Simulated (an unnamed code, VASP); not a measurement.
# One calculation of K, two programs

INCAR

```
SYSTEM = K
  ALGO = Fast
  EDIFF = 1E-7
  ENCUT = 520
  GGA = PS
  ISIF = 2
  ISMEAR = 0
  LASPH = .True.
  LCHARG = .False.
  LREAL = .False.
  LWAVE = .False.
  NBANDS = 10
  NELM = 60
  PREC = Accurate
  SIGMA = 0.15
```

The input KPOINTS:

```
k-points
0
Gamma
  14 14 14
  0 0 0
```

Contents of POSCAR:

```
K
1.0
   -2.0156190178      2.6537686682      2.6537686682
    2.6537686682     -2.0156190178      2.6537686682
    2.6537686682      2.6537686682     -2.0156190178
K
1
Direct
    0.0000000000      0.0000000000      0.0000000000
```

Input for the unnamed code:

```yaml
crystal:
  lattice:
    - [-2.0156190178, 2.6537686682, 2.6537686682]
    - [2.6537686682, -2.0156190178, 2.6537686682]
    - [2.6537686682, 2.6537686682, -2.0156190178]
  atoms:
    - { symbol: K, position: [0.0, 0.0, 0.0] }
basis:
  ecutwfc: 420
kpoints:
  mp_grid: { grid: [14, 14, 14] }
hamiltonian:
  xc: pbesol
scf:
  occupations: { method: gaussian, width: 0.15 }
output:
  forces: true
  stress: true
  eigenvalues: true
```

Alike in both runs: task single point; functional PBEsol; k mesh 14 × 14 × 14; occupations gaussian, width 0.15 eV; no spin polarisation.

|  | VASP | unnamed code |
| --- | --- | --- |
| version | VASP 6.6.1 | unnamed code |
| potentials or method | VASP PAW PBE potentials, release 64 (K_sv) | scalar-relativistic, plane waves, PAW |
| plane-wave cutoff (eV) | 520 | 420 |
| valence electrons in the cell | 9 | 9 |

```csv
,VASP,unnamed code,unnamed code less VASP
gap on the k mesh at the Fermi level (eV),none,none,-
pressure (GPa),0.1,0.1,+0.01
"traceless stress, the component that is largest in VASP (GPa)",-0.27,-0.27,0.000
```

VASP's potentials were made for PBE, not for PBEsol. A gap of «none» marks a metal or a gap that the smearing closes.

Run times:

|  | unnamed code | VASP |
| --- | --- | --- |
| wall time | 7.4 s | not given |
| run on | 1 thread | 1 core |
| processor | Arm Neoverse V2 | Intel Xeon Platinum 8375C (Ice Lake) |
| launch command | `dft run input.yaml --threads 1 --pin off --max-ram 2560MiB --backend cpu --events-out ev --progress --plain --runs-dir out` | `mpirun -np 1 vasp_std > vasp.out` |

Each run was timed once on a host shared with other jobs, which can slow it. A time includes anything else that the run computed. The unnamed code was a development build.
